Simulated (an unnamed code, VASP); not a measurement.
# HfSiO4 in VASP and in the unnamed code

INCAR

```
SYSTEM = HfSiO4
PREC = Accurate
ENCUT = 600
EDIFF = 1E-7
ISMEAR = 0
SIGMA = 0.01
LREAL = .FALSE.
LASPH = .TRUE.
NELM = 100
ALGO = Normal
ISIF = 3
LWAVE = .FALSE.
LCHARG = .FALSE.
GGA = PE
IBRION = 2
NSW = 80
EDIFFG = -0.001
```

KPOINTS

```
Automatic mesh
0
G
  6 6 6
  0 0 0
```

POSCAR

```
HfSiO4
1.0
   -3.3228000747      3.3228000747      3.0071038838
    3.3228000747     -3.3228000747      3.0071038838
    3.3228000747      3.3228000747     -3.0071038838
Hf Si O
2 2 8
Direct
    0.7500000000      0.2500000000      0.5000000000
    0.0000000000      0.0000000000      0.0000000000
    0.2500000000      0.7500000000      0.5000000000
    0.5000000000      0.5000000000      0.0000000000
    0.1347400148      0.3189254326      0.8158145823
    0.0689254326      0.7531108503      0.6841854177
    0.5031108503      0.3189254326      0.1841854177
    0.0689254326      0.3847400148      0.3158145823
    0.6152599852      0.9310745674      0.6841854177
    0.6810745674      0.8652599852      0.1841854177
    0.2468891497      0.9310745674      0.3158145823
    0.6810745674      0.4968891497      0.8158145823
```

Input for the unnamed code:

```yaml
crystal:
  lattice:
    - [-3.3228000747, 3.3228000747, 3.0071038838]
    - [3.3228000747, -3.3228000747, 3.0071038838]
    - [3.3228000747, 3.3228000747, -3.0071038838]
  atoms:
    - { symbol: Hf, position: [0.75, 0.25, 0.5] }
    - { symbol: Hf, position: [0.0, 0.0, 0.0] }
    - { symbol: Si, position: [0.25, 0.75, 0.5] }
    - { symbol: Si, position: [0.5, 0.5, 0.0] }
    - { symbol: O, position: [0.1347400148, 0.3189254326, 0.8158145823] }
    - { symbol: O, position: [0.0689254326, 0.7531108503, 0.6841854177] }
    - { symbol: O, position: [0.5031108503, 0.3189254326, 0.1841854177] }
    - { symbol: O, position: [0.0689254326, 0.3847400148, 0.3158145823] }
    - { symbol: O, position: [0.6152599852, 0.9310745674, 0.6841854177] }
    - { symbol: O, position: [0.6810745674, 0.8652599852, 0.1841854177] }
    - { symbol: O, position: [0.2468891497, 0.9310745674, 0.3158145823] }
    - { symbol: O, position: [0.6810745674, 0.4968891497, 0.8158145823] }
basis:
  ecutwfc: 420
kpoints:
  mp_grid: { grid: [6, 6, 6] }
hamiltonian:
  xc: pbe
scf:
  occupations: { method: fixed }
output:
  forces: true
  stress: true
  eigenvalues: true
  write_density: true
  write_potential: true
  elf: true
  volumetric_format: npy
relax:
  adjacent_minimum: "off"
  f_tol: 0.001
  max_steps: 60
  cell: { stress_tol: 0.01 }
```

Alike in both runs: task relaxation of cell and atoms; functional PBE; k mesh 6 × 6 × 6; no spin polarisation.

|  | VASP | unnamed code |
| --- | --- | --- |
| version | VASP 6.6.1 | unnamed code |
| potentials or method | VASP PAW PBE potentials, release 64 (Hf_pv, Si, O) | scalar-relativistic, plane waves, PAW |
| plane-wave cutoff (eV) | 600 | 420 |
| occupations | gaussian, width 0.01 eV | fixed |
| valence electrons in the cell | 76 | 108 |

```csv
,VASP,unnamed code,unnamed code less VASP
"gap on the k mesh at the Fermi level, each at its own relaxed structure (eV)",5.34,5.33,-0.018
relaxed volume (Å³/atom),10.96,11.07,+0.110
relaxed length of the cell vector where the two differ most in proportion (Å),5.560,5.579,+0.0192
```

VASP's potentials hold 76 valence electrons a cell and the unnamed code's 108, so a difference there can come from the potentials and not from the codes.

Spin-orbit coupling is off throughout.

Cost of the runs:

|  | VASP | unnamed code |
| --- | --- | --- |
| wall time | not given | 97 s |
| run on | 1 core | 1 thread |
| processor | Intel Xeon 6975P-C (Granite Rapids) | Intel Xeon at 2.7 GHz |
| launch command | `mpirun -np 1 vasp_std > vasp.out` | `dft run input.yaml --threads 1 --pin off --max-ram 2560MiB --backend cpu --events-out ev --progress --plain --runs-dir out` |

Each time is that of a single run on a host shared with other jobs, which can slow it. The unnamed code's time covers its whole relaxation, of 6 steps. The unnamed code was a development build.
